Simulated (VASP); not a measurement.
**CuI: single point with PBE+U**

The system is CuI.

```
Cu I
1.0
     6.06300    3.03150    3.03150
     3.03150    6.06300    3.03150
     3.03150    3.03150    6.06300
Cu I
2 2
Cartesian
  4.5473 4.5473 4.5473
  10.6102 10.6102 10.6102
  0.0000 0.0000 0.0000
  6.0630 6.0630 6.0630
```

```yaml
Program: VASP 6.6.1
Task: single point
Functional: PBE
Potentials_or_basis: VASP PAW PBE potentials, release 64 (Cu, I)
Cutoff: 520 eV
k_mesh: 6 × 6 × 6
Occupations: fermi-dirac, width 0.1 eV
Spin: collinear spin
Starting_moments: "[1.0, -1.0, 0.0, 0.0] μB"
Hubbard_terms: Cu d U = 6.9 eV
Dipole_correction: no
Further_INCAR_settings: ALGO = Normal; EDIFF = 1e-07; NBANDS = 30
```

| Item | Value |
| --- | --- |
| Pressure | 1.2 GPa |
| Band gap on the k mesh | 2.17 eV |
| Net moment | 0.00 μB per cell |
| Valence electrons inside the program's atomic spheres | Cu 10.08; I 4.32 |

Levels at points of the mesh, in eV from the valence-band top:
Spin up:
```
           k point  band 15  band 16  band 17  band 18  band 19  band 20  band 21  band 22
(0.00, 0.00, 0.00)    -0.74     0.00     0.00     0.00     2.17     3.14     5.88     5.88
(0.50, 0.00, 0.00)    -1.71    -1.71    -1.33    -1.33     4.06     4.06     5.52     5.52
(0.50, 0.50, 0.00)    -1.89    -1.89    -0.74    -0.74     3.14     3.47     3.74     6.27
(0.50, 0.50, 0.50)    -0.39    -0.39    -0.39    -0.39     3.29     3.29     6.38     6.38
```
Spin down:
```csv
k point,band 15,band 16,band 17,band 18,band 19,band 20,band 21,band 22
"(0.00, 0.00, 0.00)",-0.74,0.00,0.00,0.00,2.17,3.14,5.88,5.88
"(0.50, 0.00, 0.00)",-1.71,-1.71,-1.33,-1.33,4.06,4.06,5.52,5.52
"(0.50, 0.50, 0.00)",-1.89,-1.89,-0.74,-0.74,3.14,3.47,3.74,6.27
"(0.50, 0.50, 0.50)",-0.39,-0.39,-0.39,-0.39,3.29,3.29,6.38,6.38
```

Eigenvalues of the final occupation matrices:
```csv
site,spin,trace,eigenvalues
site 1 d,1,4.78,0.95 0.95 0.96 0.96 0.96
site 1 d,2,4.78,0.95 0.95 0.96 0.96 0.96
site 2 d,1,4.78,0.95 0.95 0.96 0.96 0.96
site 2 d,2,4.78,0.95 0.95 0.96 0.96 0.96
```

Wall time 11 min on 1 thread of Intel(R) Xeon(R) Platinum 8488C (Sapphire Rapids), with other jobs on the host, peak memory 0.65 GiB.

Caveat: spin-orbit coupling is left out, which moves the levels of the heavy elements. A k mesh can miss the band edges.
